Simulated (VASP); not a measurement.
# Cu (Fm-3m) in VASP: a series of runs

The runs below take Cu through single point, with revPBE+D4, PBE0.

Everything below comes from runs of VASP 6.6.1. Logs are shortened: lines on timing, memory, paths and dates and some standing lists are left out, and cuts for length are marked.

**1. The cell of the first run**

The structure is cubic, space group Fm-3m (No. 225). Conventional cell: a = 3.663 Å, b = 3.663 Å, c = 3.663 Å, α = 90.00°, β = 90.00°, γ = 90.00°. Within 3.4 Å of Cu (site symmetry m-3m) lie 12 Cu at 2.59 Å.

**2. Single point, revPBE+D4**

The input, INCAR:

```
SYSTEM = Cu
PREC     = Accurate       ! precision mode
ENCUT    = 820            ! plane-wave cutoff, eV
EDIFF    = 1E-6           ! SCF threshold, eV
ISMEAR   = -1             ! smearing method
SIGMA    = 0.05           ! smearing width, eV
LREAL    = .False.        ! projectors in reciprocal space
LASPH    = .True.         ! aspherical terms in the spheres
NELM     = 120            ! most SCF steps
ALGO     = Normal         ! electronic algorithm
ISIF     = 2              ! what is computed and relaxed
LWAVE    = .False.        ! write WAVECAR
LCHARG   = .True.         ! write CHGCAR
GGA      = RE             ! functional
IVDW     = 13             ! dispersion correction
LELF     = .True.         ! ELF
LVHAR    = .True.       
NBANDS   = 16             ! bands
GGA_COMPAT= .False.
```

The input, KPOINTS:

```
regular mesh
0
Gamma
  13 13 13
  0 0 0
```

The input, POSCAR:

```
Cu
1.0
    0.0000000000      1.8312856224      1.8312856224
    1.8312856224      0.0000000000      1.8312856224
    1.8312856224      1.8312856224      0.0000000000
Cu
1
Direct
    0.0000000000      0.0000000000      0.0000000000
```

Potentials or basis: VASP PAW PBE potentials, release 64 (Cu_sv_GW).

Command:

```sh
$ cat potpaw_PBE.64/Cu_sv_GW/POTCAR > POTCAR
$ mpirun -np 1 vasp_std > vasp.out
```

OUTCAR:

```text
SYSTEM = Cu
   PREC = Accurate
   ENCUT = 820
   EDIFF = 1E-6
   ISMEAR = -1
   LREAL = .False.
   LASPH = .True.
   NELM = 120
   ISIF = 2
   GGA = RE
   IVDW = 13

 ion  position               nearest neighbor table
   1  0.000  0.000  0.000-

  LATTYP: Found a face centered cubic cell.
 ALAT       =     3.6625712448

  Lattice vectors:

 A1 = (   0.0000000000,   1.8312856224,   1.8312856224)
 A2 = (   1.8312856224,   0.0000000000,   1.8312856224)
 A3 = (   1.8312856224,   1.8312856224,   0.0000000000)

Analysis of symmetry for initial positions (statically):
=====================================================================
 Subroutine PRICEL returns:
 Original cell was already a primitive cell.

 Routine SETGRP: Setting up the symmetry group for a
 face centered cubic supercell.

 Subroutine GETGRP returns: Found 48 space group operations
 (whereof 48 operations were pure point group operations)
 out of a pool of 48 trial point group operations.

The static configuration has the point symmetry O_h .

Analysis of symmetry for dynamics (positions and initial velocities):
=====================================================================
 Subroutine PRICEL returns:
 Original cell was already a primitive cell.

 Routine SETGRP: Setting up the symmetry group for a
 face centered cubic supercell.

 Subroutine GETGRP returns: Found 48 space group operations
 (whereof 48 operations were pure point group operations)
 out of a pool of 48 trial point group operations.

The dynamic configuration has the point symmetry O_h .

 Subroutine INISYM returns: Found 48 space group operations
 (whereof 48 operations are pure point group operations),
 and found     1 'primitive' translations

----------------------------------------------------------------------------------------

                                     Primitive cell

  volume of cell :      12.2828

  direct lattice vectors                    reciprocal lattice vectors
     0.000000000  1.831285622  1.831285622    -0.273032232  0.273032232  0.273032232
     1.831285622  0.000000000  1.831285622     0.273032232 -0.273032232  0.273032232
     1.831285622  1.831285622  0.000000000     0.273032232  0.273032232 -0.273032232

  length of vectors
     2.589828964  2.589828964  2.589828964     0.472905697  0.472905697  0.472905697

  position of ions in fractional coordinates (direct lattice)
     0.000000000  0.000000000  0.000000000

  ion indices of the primitive-cell ions
   primitive index   ion index
                 1           1

----------------------------------------------------------------------------------------

 KPOINTS: regular mesh

Automatic generation of k-mesh.
 Grid dimensions read from file:
 generate k-points for:   13   13   13

 Generating k-lattice:

  Cartesian coordinates                     Fractional coordinates (reciprocal lattice)
    -0.021002479  0.021002479  0.021002479     0.076923077  0.000000000  0.000000000
     0.021002479 -0.021002479  0.021002479     0.000000000  0.076923077  0.000000000
     0.021002479  0.021002479 -0.021002479     0.000000000  0.000000000  0.076923077

  Length of vectors
     0.036377361  0.036377361  0.036377361

  Shift w.r.t. Gamma in fractional coordinates (k-lattice)
     0.000000000  0.000000000  0.000000000

 Subroutine IBZKPT returns following result:
 ===========================================

 Found     84 irreducible k-points:

 Following reciprocal coordinates:
            Coordinates               Weight
  0.000000  0.000000  0.000000      1.000000
  0.076923  0.000000  0.000000      8.000000
  0.153846  0.000000  0.000000      8.000000
  0.230769  0.000000  0.000000      8.000000
  0.307692  0.000000  0.000000      8.000000
  0.384615  0.000000  0.000000      8.000000
[... 16 lines left out ...]
  0.384615  0.153846  0.000000     24.000000
  0.461538  0.153846  0.000000     24.000000
 [... further k-points ...]
   k-points           NKPTS =     84   k-points in BZ     NKDIM =     84   number of bands    NBANDS=     16
   number of dos      NEDOS =    301   number of ions     NIONS =      1
   total plane-waves  NPLWV =  13824
   dimension x,y,z NGX =    24 NGY =   24 NGZ =   24
   dimension x,y,z NGXF=    48 NGYF=   48 NGZF=   48
   ions per type =               1
   NGX,Y,Z   is equivalent  to a cutoff of  15.41, 15.41, 15.41 a.u.
   NGXF,Y,Z  is equivalent  to a cutoff of  30.81, 30.81, 30.81 a.u.
 SYSTEM =  Cu
   PREC   = accura    normal or accurate (medium, high low for compatibility)
   ISTART =      0    job   : 0-new  1-cont  2-samecut
   ICHARG =      2    charge: 1-file 2-atom 10-const
   ISPIN  =      1    spin polarized calculation?
   LNONCOLLINEAR =      F non collinear calculations
   LSORBIT =      F    spin-orbit coupling
   LASPH  =      T    aspherical Exc in radial PAW
   ENCUT  =  820.0 eV  60.27 Ry    7.76 a.u.   6.05  6.05  6.05*2*pi/ulx,y,z
   NELM   =    120;   NELMIN=  2; NELMDL= -5     # of ELM steps
   EDIFF  = 0.1E-05   stopping-criterion for ELM
   LREAL  =      F    real-space projection
   EDIFFG = 0.1E-04   stopping-criterion for IOM
   NSW    =      0    number of steps for IOM
   IBRION =     -1    ionic relax: 0-MD 1-quasi-New 2-CG
   NFREE  =      0    steps in history (QN), initial steepest desc. (CG)
   ISIF   =      2    stress and relaxation
   ISYM   =      2    0-nonsym 1-usesym 2-fastsym
   POTIM  = 0.5000    time-step for ionic-motion
   TEBEG  =    0.0;   TEEND  =   0.0 temperature during run
   PSTRESS=    0.0 pullay stress
   NELECT =      19.0000    total number of electrons
   NUPDOWN=      -1.0000    fix difference up-down
   EMIN   =  10.00;   EMAX   =-10.00  energy-range for DOS
   EFERMI =   0.00;   METHOD = LEGACY
   ISMEAR =    -1;   SIGMA  =   0.05  broadening in eV -4-tet -1-fermi 0-gaus
   EFERMI_NEDOS =   21; number of points for ismear=-14 and -15
   IALGO  =     38    algorithm
   IMIX   =      4    mixing-type and parameters
     AMIX     =   0.40;   BMIX     =  1.00
     AMIX_MAG =   1.60;   BMIX_MAG =  1.00
  volume/ion in A,a.u.               =      12.28        82.89
  Fermi-wavevector in a.u.,A,eV,Ry     =   1.893331  3.577877 48.772851  3.584703
  Thomas-Fermi vector in A             =   2.934048
   LORBIT       =      0    0 simple, 1 ext, 2 COOP (PROOUT), +10 PAW based schemes
   GGA     = RE    functional components
   LHFCALC =     F    Hartree Fock is set to
   AEXX    =    0.0000 exact exchange contribution
   IVDW    =    13    specifies the selected vdW correction
   LEPSILON=     F    determine dielectric tensor
   LRPA    =     F    only Hartree local field effects (RPA)
 non-spin polarized calculation
  energy-cutoff  :      820.00
  volume of cell :       12.28
 maximum number of plane-waves:       666
   NGX = 13   NGY = 13   NGZ = 13

 number of electron      19.0000007 magnetization

 Free energy of the ion-electron system (eV)
  ---------------------------------------------------
  ext. energy  EPLUGINS =         0.00000000
  ---------------------------------------------------
  free energy    TOTEN  =        -3.41483427 eV

  energy without entropy =       -3.41207932  energy(sigma->0) =       -3.41345680

 E-fermi :   7.3836     XC(G=0): -12.9706

 val. band max:        7.1986629603   @ k =   0.4615   0.2308   0.0000
 cond. band min:       7.3964381845   @ k =   0.4615   0.3077   0.0000
 fundamental gap:      0.1977752242
 Fermi energy:         7.3835547330

 k-point     1 :       0.0000    0.0000    0.0000
  band No.  band energies     occupation
      1    -105.3846      2.00000
      2     -62.6526      2.00000
      3     -62.6526      2.00000
      4     -62.6526      2.00000
      5      -1.8851      2.00000
      6       4.3348      2.00000
[... 8 lines left out ...]
     15      34.2257      0.00000
     16      34.2257      0.00000

 k-point     2 :       0.0769    0.0000    0.0000
  band No.  band energies     occupation
      1    -105.3838      2.00000
      2     -62.6578      2.00000
      3     -62.6533      2.00000
      4     -62.6533      2.00000
      5      -1.6760      2.00000
      6       4.2921      2.00000
[... 8 lines left out ...]
     15      35.1482      0.00000
     16      35.1482      0.00000

 k-point     3 :       0.1538    0.0000    0.0000
  band No.  band energies     occupation
      1    -105.3822      2.00000
      2     -62.6728      2.00000
      3     -62.6556      2.00000
      4     -62.6556      2.00000
      5      -1.0621      2.00000
      6       4.1874      2.00000
[... 8 lines left out ...]
     15      36.1560      0.00000
     16      36.6268      0.00000

 k-point     4 :       0.2308    0.0000    0.0000
  band No.  band energies     occupation
      1    -105.3796      2.00000
      2     -62.6930      2.00000
      3     -62.6587      2.00000
      4     -62.6587      2.00000
      5      -0.0976      2.00000
      6       4.0958      2.00000
[... 8 lines left out ...]
     15      35.4774      0.00000
     16      35.4774      0.00000

 k-point     5 :       0.3077    0.0000    0.0000
  band No.  band energies     occupation
      1    -105.3769      2.00000
      2     -62.7147      2.00000
      3     -62.6620      2.00000
      4     -62.6620      2.00000
      5       1.0558      2.00000
      6       4.1881      2.00000
[... 8 lines left out ...]
     15      33.7505      0.00000
     16      33.7505      0.00000

 k-point     6 :       0.3846    0.0000    0.0000
  band No.  band energies     occupation
      1    -105.3747      2.00000
      2     -62.7329      2.00000
      3     -62.6647      2.00000
      4     -62.6647      2.00000
      5       1.9704      2.00000
      6       4.3598      2.00000
[... 8 lines left out ...]
     15      32.4613      0.00000
     16      32.4613      0.00000

 k-point     7 :       0.4615    0.0000    0.0000
  band No.  band energies     occupation
      1    -105.3734      2.00000
      2     -62.7431      2.00000
      3     -62.6661      2.00000
      4     -62.6661      2.00000
      5       2.3179      2.00000
      6       4.3098      2.00000
[... 8 lines left out ...]
     15      31.7646      0.00000
     16      31.7646      0.00000

 k-point     8 :       0.0769    0.0769    0.0000
  band No.  band energies     occupation
      1    -105.3837      2.00000
      2     -62.6577      2.00000
      3     -62.6546      2.00000
      4     -62.6546      2.00000
      5      -1.6065      2.00000
      6       4.2549      2.00000
[... 8 lines left out ...]
     15      35.7097      0.00000
     16      36.5383      0.00000

 k-point     9 :       0.1538    0.0769    0.0000
  band No.  band energies     occupation
      1    -105.3824      2.00000
      2     -62.6688      2.00000
      3     -62.6573      2.00000
      4     -62.6561      2.00000
      5      -1.1280      2.00000
      6       4.1546      2.00000
[... 8 lines left out ...]
     15      34.5410      0.00000
     16      36.2366      0.00000
[... 172 lines left out ...]
 k-point    19 :      -0.0769    0.0769    0.0000
  band No.  band energies     occupation
      1    -105.3829      2.00000
      2     -62.6652      2.00000
      3     -62.6566      2.00000
      4     -62.6536      2.00000
      5      -1.3318      2.00000
      6       4.2154      2.00000
[... 8 lines left out ...]
     15      34.5207      0.00000
     16      34.8635      0.00000

 k-point    20 :       0.1538    0.1538    0.0000
  band No.  band energies     occupation
      1    -105.3815      2.00000
      2     -62.6721      2.00000
      3     -62.6604      2.00000
      4     -62.6604      2.00000
      5      -0.7925      2.00000
      6       4.0359      2.00000
[... 8 lines left out ...]
     15      32.6654      0.00000
     16      38.8725      0.00000

 k-point    21 :       0.2308    0.1538    0.0000
  band No.  band energies     occupation
      1    -105.3796      2.00000
      2     -62.6851      2.00000
      3     -62.6642      2.00000
      4     -62.6635      2.00000
      5      -0.0835      2.00000
      6       3.8977      2.00000
[... 8 lines left out ...]
     15      31.2627      0.00000
     16      38.8659      0.00000

 k-point    22 :       0.3077    0.1538    0.0000
  band No.  band energies     occupation
      1    -105.3771      2.00000
      2     -62.7029      2.00000
      3     -62.6677      2.00000
      4     -62.6670      2.00000
      5       0.9130      2.00000
      6       3.7971      2.00000
[... 8 lines left out ...]
     15      33.0768      0.00000
     16      38.1360      0.00000

 k-point    23 :       0.3846    0.1538    0.0000
  band No.  band energies     occupation
      1    -105.3747      2.00000
      2     -62.7202      2.00000
      3     -62.6716      2.00000
      4     -62.6702      2.00000
      5       1.9553      2.00000
      6       3.8340      2.00000
[... 8 lines left out ...]
     15      35.8771      0.00000
     16      37.4521      0.00000

 k-point    24 :       0.4615    0.1538    0.0000
  band No.  band energies     occupation
      1    -105.3730      2.00000
      2     -62.7328      2.00000
      3     -62.6762      2.00000
      4     -62.6712      2.00000
      5       2.5861      2.00000
      6       3.9923      2.00000
[... 8 lines left out ...]
     15      36.6178      0.00000
     16      36.7794      0.00000

 [... further k-points ...]

------------------------ aborting loop because EDIFF is reached ----------------------------------------

  DFT-D4 for vdW energy calculation

  Edisp (eV):   -0.94389

  FORCE on cell =-STRESS in cart. coord.  units (eV):
  Direction    XX          YY          ZZ          XY          YZ          ZX
  --------------------------------------------------------------------------------------
  -------------------------------------------------------------------------------------
  Total      -1.01430    -1.01430    -1.01430    -0.00000     0.00000     0.00000
  in kB    -132.30522  -132.30522  -132.30522    -0.00000     0.00000     0.00000
  external pressure =     -132.31 kB  Pullay stress =        0.00 kB

 VOLUME and BASIS-vectors are now :
 -----------------------------------------------------------------------------
  energy-cutoff  :      820.00
  volume of cell :       12.28
      direct lattice vectors                 reciprocal lattice vectors
     0.000000000  1.831285622  1.831285622    -0.273032232  0.273032232  0.273032232
     1.831285622  0.000000000  1.831285622     0.273032232 -0.273032232  0.273032232
     1.831285622  1.831285622  0.000000000     0.273032232  0.273032232 -0.273032232

 POSITION                                       TOTAL-FORCE (eV/Angst)
 -----------------------------------------------------------------------------------
      0.00000      0.00000      0.00000         0.000000      0.000000      0.000000
 -----------------------------------------------------------------------------------
    total drift:                               -0.000000     -0.000000     -0.000000

  FREE ENERGIE OF THE ION-ELECTRON SYSTEM (eV)
  ---------------------------------------------------
  free  energy   TOTEN  =        -4.3587203389 eV

  energy  without entropy=       -4.3559653888  energy(sigma->0) =       -4.35734286
```

Wall time 45 s (1 thread of AMD EPYC 7R43 (Zen 3), shared host); peak memory 0.14 GiB.

Results:

```yaml
Free_energy: -4.3587 eV
Pressure: -13.2 GPa
Band_gap_on_the_k_mesh: zero (an odd number of electrons rules out a gap without spin polarisation)
Dispersion_energy_per_atom: -0.944 eV
```

Caveat: the cell stands under tension; the PAW data sets were made with another functional, which shifts forces and pressure a little.

**3. Single point, PBE0**

This run uses another cell than the first one, of 11.81 Å³/atom.

The input, POSCAR:

```
Cu
1.0
    0.0000000000      1.8075000000      1.8075000000
    1.8075000000      0.0000000000      1.8075000000
    1.8075000000      1.8075000000      0.0000000000
Cu
1
Direct
    0.0000000000      0.0000000000      0.0000000000
```

The input, INCAR.step1:

```
ALGO = Normal ; EDIFF = 1E-5
ENCUT = 520 ; GGA = PE
ISIF = 2 ; ISMEAR = -1
LASPH = T ; LREAL = F
LWAVE = T ; NBANDS = 12
NELM = 100 ; PREC = Accurate
SIGMA = 0.05
```

The input, INCAR.step2:

```
AEXX = 0.25 ; ALGO = Normal
EDIFF = 1E-6 ; ENCUT = 520
GGA = PE ; ISIF = 2
ISMEAR = -1 ; ISTART = 1
LASPH = T ; LCHARG = T
LELF = T ; LHFCALC = T
LREAL = F ; LVHAR = T
LWAVE = F ; NBANDS = 12
NELM = 100 ; PREC = Accurate
PRECFOCK = Normal ; SIGMA = 0.05
```

The input, KPOINTS:

```
k-points
0
Gamma
  7 7 7
```

Potentials or basis: VASP PAW PBE potentials, release 64 (Cu).

Command:

```sh
$ cat potpaw_PBE.64/Cu/POTCAR > POTCAR
$ cp INCAR.step1 INCAR
$ mpirun -np 1 vasp_std > vasp.out
$ cp INCAR.step2 INCAR
$ mpirun -np 1 vasp_std > vasp.out
```

Run time: 13 min. Hardware: 1 thread of AMD EPYC 7R13 (Zen 3), shared host; peak memory 0.1 GiB.

The run converged. Its results:

| Property | Result |
| --- | --- |
| Free energy | -3.9238 eV |
| Pressure | 1.2 GPa |
| Band gap on the k mesh | zero (an odd number of electrons rules out a gap without spin polarisation) |

Levels at points of the mesh, in eV from the Fermi level:
```csv
k point,band 4,band 5,band 6,band 7,band 8,band 9
"(0.00, 0.00, 0.00)",-5.30,-4.48,-4.48,23.75,26.77,26.77
```

Caveat: the k points lie up to 0.43 Å⁻¹ apart, too coarse for converged energies and pressures of a metal; the PAW data sets were made with another functional, which shifts forces and pressure a little.

The gap in the log of VASP goes by the Fermi energy; the results here count the filled bands.